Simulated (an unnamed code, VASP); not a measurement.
Two plane-wave programs on Te2Mo

Contents of INCAR:

```
SYSTEM = Te2Mo
ALGO = Normal ; EDIFF = 1E-6
ENCUT = 520 ; ISIF = 2
ISMEAR = -1 ; KPAR = 4
LASPH = .True. ; LCHARG = .False.
LDAU = .True. ; LDAUJ = 0 0
LDAUL = -1 2 ; LDAUPRINT = 1
LDAUTYPE = 2 ; LDAUU = 0 6.2
LMAXMIX = 4 ; LREAL = .False.
LWAVE = .False. ; NBANDS = 64
NELM = 150 ; PREC = Accurate
SIGMA = 0.05
```

Contents of KPOINTS:

```
k-points
0
Gamma
  4 8 2
  0 0 0
```

POSCAR

```
Te2Mo
1.0
    6.3300000000      0.0000000000      0.0000000000
    0.0000000000      3.4690000000      0.0000000000
   -0.9467947088      0.0000000000     13.8276237937
Te Mo
8 4
Direct
    0.9437000000      0.7500000000      0.6045000000
    0.0563000000      0.2500000000      0.3955000000
    0.9030000000      0.2500000000      0.8514000000
    0.0970000000      0.7500000000      0.1486000000
    0.4112000000      0.7500000000      0.8955000000
    0.5888000000      0.2500000000      0.1045000000
    0.4432000000      0.2500000000      0.6484000000
    0.5568000000      0.7500000000      0.3516000000
    0.8167000000      0.7500000000      0.9926000000
    0.1833000000      0.2500000000      0.0074000000
    0.6819000000      0.2500000000      0.4934000000
    0.3181000000      0.7500000000      0.5066000000
```

File input.yaml:

```yaml
crystal:
  lattice:
    - [6.33, 0.0, 0.0]
    - [0.0, 3.469, 0.0]
    - [-0.9467947088, 0.0, 13.8276237937]
  atoms:
    - { symbol: Te, position: [0.9437, 0.75, 0.6045] }
    - { symbol: Te, position: [0.0563, 0.25, 0.3955] }
    - { symbol: Te, position: [0.903, 0.25, 0.8514] }
    - { symbol: Te, position: [0.097, 0.75, 0.1486] }
    - { symbol: Te, position: [0.4112, 0.75, 0.8955] }
    - { symbol: Te, position: [0.5888, 0.25, 0.1045] }
    - { symbol: Te, position: [0.4432, 0.25, 0.6484] }
    - { symbol: Te, position: [0.5568, 0.75, 0.3516] }
    - { symbol: Mo, position: [0.8167, 0.75, 0.9926] }
    - { symbol: Mo, position: [0.1833, 0.25, 0.0074] }
    - { symbol: Mo, position: [0.6819, 0.25, 0.4934] }
    - { symbol: Mo, position: [0.3181, 0.75, 0.5066] }
hamiltonian:
  xc: lda
  pseudopotentials: { kind: paw }
  hubbard: { sites: [{ species: Mo, l: d, u_eff: 6.2 }] }
kpoints:
  mp_grid: { grid: [4, 8, 2] }
  band_path:
    path:
      - [[0.0, 0.0, 0.0], [0.0, 0.0, 0.5], [-0.4866717952, 0.0, 0.5727927773], [-0.5, 0.0, 0.5], [-0.5, 0.5, 0.5], [-0.5133282048, 0.5, 0.4272072227], [-0.5, 0.5, 0.0], [-0.5, 0.0, 0.0], [-0.5133282048, 0.0, 0.4272072227]]
      - [[-0.4866717952, 0.5, 0.5727927773], [0.0, 0.5, 0.5], [0.0, 0.5, 0.0]]
      - [[0.0, 0.0, 0.5], [0.0, 0.5, 0.5]]
    npoints: 10
scf:
  occupations: { method: fermi_dirac, width: 0.05 }
  n_extra_bands: 30
output:
  forces: true
  stress: true
  eigenvalues: true
  fatbands: true
```

Alike in both runs: functional LDA; k mesh 4 × 8 × 2; occupations fermi-dirac, width 0.05 eV; no spin polarisation; Hubbard terms Mo d U = 6.2 eV.

|  | VASP | unnamed code |
| --- | --- | --- |
| version | VASP 6.6.1 | unnamed code |
| potentials or method | VASP PAW LDA potentials, release 64 (Te, Mo_sv) | unnamed-code PAW |
| plane-wave cutoff (eV) | 520 | 420 |
| valence electrons in the cell | 104 | 184 |
| task | single point | band structure |

|  | VASP | unnamed code | unnamed code less VASP |
| --- | --- | --- | --- |
| gap on the k mesh at the Fermi level (eV) | none | none | - |
| pressure (GPa) | -0.2 | -1.9 | -1.70 |
| traceless stress, the component that is largest in VASP (GPa) | 0.89 | 1.58 | +0.694 |
| rms of the force components (eV/Å) | 0.176 | 0.216 | +0.0400 |

LDA's correlation is that of Perdew and Zunger in VASP and of Perdew and Wang (1992) in the unnamed code. The programs project onto different local orbitals, so the same U acts differently, and such runs can settle in different states. Atom by atom the forces differ by 0.205 eV/Å (rms over components). A gap of «none» marks a metal or a gap that the smearing closes. VASP's potentials hold 104 valence electrons a cell and the unnamed code's 184, so a difference there can come from the potentials and not from the codes.

Spin-orbit coupling is off throughout.

Time and hardware:

|  | VASP | unnamed code |
| --- | --- | --- |
| wall time | not given | 6.8 min |
| run on | 4 cores (one MPI rank each) | 2 threads |
| processor | virtual AMD Turin | Arm Neoverse N1 |
| launch command | `mpirun -np 4 vasp_std > vasp.out` | `dft run input.yaml --threads 2 --pin off --max-ram 5120MiB --backend cpu --events-out ev --progress --plain --runs-dir out` |

Each run was timed once on a shared host, so it is rough. A run may also have computed things that aren't shown. The unnamed code was a development build.
